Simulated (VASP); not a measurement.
Here is a VASP 6.6.1 calculation.

File POSCAR:

```
Rb
1.0
    2.5381760000     -4.4447190000      0.0000000000
    2.5381760000      4.4447190000      0.0000000000
    0.0000000000      0.0000000000      8.4480030000
Rb
2
Direct
    0.8397110000      0.1602890000      0.7500000000
    0.1602890000      0.8397110000      0.2500000000
```

File INCAR.step1:

```
  ALGO = Normal
  EDIFF = 1E-4
  ENCUT = 520
  GGA = PE
  ISMEAR = 1
  LASPH = T
  LCHARG = F
  LREAL = F
  LWAVE = T
  NBANDS = 16
  NELM = 60
  PREC = Accurate
  SIGMA = 0.1
```

File INCAR.step2:

```
  ALGO = Normal
  EDIFF = 1E-7
  ENCUT = 520
  ISIF = 2
  ISMEAR = 1
  ISTART = 1
  LASPH = T
  LCHARG = F
  LMIXTAU = T
  LREAL = F
  LWAVE = F
  METAGGA = R2SCAN
  NBANDS = 16
  NELM = 60
  PREC = Accurate
  SIGMA = 0.1
```

KPOINTS

```
k-points
0
Gamma
  7 7 4
```

Potentials or basis: VASP PAW PBE potentials, release 64 (Rb_sv).

Launch:

```console
$ cat potpaw_PBE.64/Rb_sv/POTCAR > POTCAR
$ cp INCAR.step1 INCAR
$ mpirun -np 1 vasp_std > vasp.out
$ cp INCAR.step2 INCAR
$ mpirun -np 1 vasp_std > vasp.out
```

(1) Predict the largest force.

(2) Predict the pressure.

(3) Estimate the band gap on the k mesh.

Results:

(1) 0.004 eV/Å.

(2) 0.0 GPa.

(3) zero (bands 9 and 10 overlap by 2.03 eV).

Caveat: the PAW data sets were made with another functional, which shifts forces and pressure a little.

Cost: the r2SCAN single point behind this (2 atoms in its input) took 15 min (wall time) on one MPI rank of Intel Xeon Platinum 8375C (Ice Lake). The host was shared with other jobs.
